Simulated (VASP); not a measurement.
A run of VASP 6.6.1 is set up as follows.

Contents of POSCAR:

```
BAs
1.0
    0.0000000000      2.3885000000      2.3885000000
    2.3885000000      0.0000000000      2.3885000000
    2.3885000000      2.3885000000      0.0000000000
B As
1 1
Direct
    0.0000000000      0.0000000000      0.0000000000
    0.2500000000      0.2500000000      0.2500000000
```

INCAR.step1

```
PREC = Accurate
ENCUT = 550
ISMEAR = 1
SIGMA = 0.05
LREAL = F
LASPH = T
NELM = 120
NBANDS = 11
GGA = PE
ALGO = Normal
EDIFF = 1E-5
LWAVE = T
LCHARG = F
GGA_COMPAT = F
```

Contents of INCAR.step2:

```
PREC = Accurate
ENCUT = 550
EDIFF = 1E-6
ISMEAR = 1
SIGMA = 0.05
LREAL = F
LASPH = T
NELM = 120
ALGO = Normal
ISIF = 2
LWAVE = F
LCHARG = T
METAGGA = R2SCAN
LMIXTAU = T
LELF = T
LVHAR = T
NBANDS = 11
ISTART = 1
GGA_COMPAT = F
```

The input KPOINTS:

```
Automatic mesh
0
Gamma
  4 4 4
```

Potentials or basis: VASP PAW PBE potentials, release 64 (B, As).

Command:

```console
$ cat potpaw_PBE.64/B/POTCAR potpaw_PBE.64/As/POTCAR > POTCAR
$ cp INCAR.step1 INCAR
$ mpirun -np 1 vasp_std > vasp.out
$ cp INCAR.step2 INCAR
$ mpirun -np 1 vasp_std > vasp.out
```

**Question.** Estimate the band gap on the k mesh.

**Answer.** 1.59 eV (least direct gap 3.43 eV).

**Question.** Predict the pressure.

**Answer.** 1.5 GPa.

Caveat: the k points lie up to 0.57 Å⁻¹ apart; the PAW data sets were made with another functional, which shifts forces and pressure a little. A k mesh can miss the band edges.

Timing: a run of the r2SCAN single point behind this (2 atoms in its input) needed 25 s (wall time) on one MPI rank of Intel Xeon 8481C. The host was shared with other jobs.
